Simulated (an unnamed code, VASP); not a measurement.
**One calculation of Ti4C3, two programs**

```xyz
7
Lattice="4.7091 0.0000 0.0000 0.0000 4.7091 0.0000 0.0000 0.0000 4.7091" Properties=species:S:1:pos:R:3 pbc="T T T"
Ti    0.0000    0.0000    0.0000
Ti    0.0000    2.3545    2.3545
Ti    2.3545    0.0000    2.3545
Ti    2.3545    2.3545    0.0000
C     2.3545    0.0000    0.0000
C     0.0000    2.3545    0.0000
C     0.0000    0.0000    2.3545
```

Alike in both runs: task relaxation of cell and atoms; functional PBE; k mesh 4 × 4 × 4; occupations gaussian, width 0.1 eV; no spin polarisation.

```csv
,VASP,unnamed code
version,VASP 6.6.1,unnamed code
potentials or method,"VASP PAW PBE potentials, release 64 (Ti_sv, C)","scalar-relativistic, plane waves, PAW"
plane-wave cutoff (eV),600,420
valence electrons in the cell,60,60
```

|  | VASP | unnamed code | unnamed code less VASP |
| --- | --- | --- | --- |
| gap on the k mesh at the Fermi level, each at its own relaxed structure (eV) | none | none | - |
| relaxed volume (Å³/atom) | 11.46 | 11.44 | -0.023 |
| relaxed length of the cell vector where the two differ most in proportion (Å) | 4.313 | 4.310 | -0.0028 |

A gap of «none» marks a metal or a gap that the smearing closes.

Noted on VASP's run: the volume moved by over 15 %.

How long it took:

|  | VASP | unnamed code |
| --- | --- | --- |
| wall time | not given | 8.7 s |
| run on | 1 core | 1 thread |
| processor | Intel Xeon 8259CL | Intel Xeon 6975P-C (Granite Rapids) |
| launch command | `mpirun -np 1 vasp_std > vasp.out` | `dft run input.yaml --threads 1 --pin off --max-ram 2048MiB --backend cpu --events-out ev --progress --plain --runs-dir out` |

Each time is that of a single run on a host shared with other jobs, which can slow it. The unnamed code's time covers its whole relaxation, of 6 steps. The unnamed code was a development build. These times show the scale of the cost.
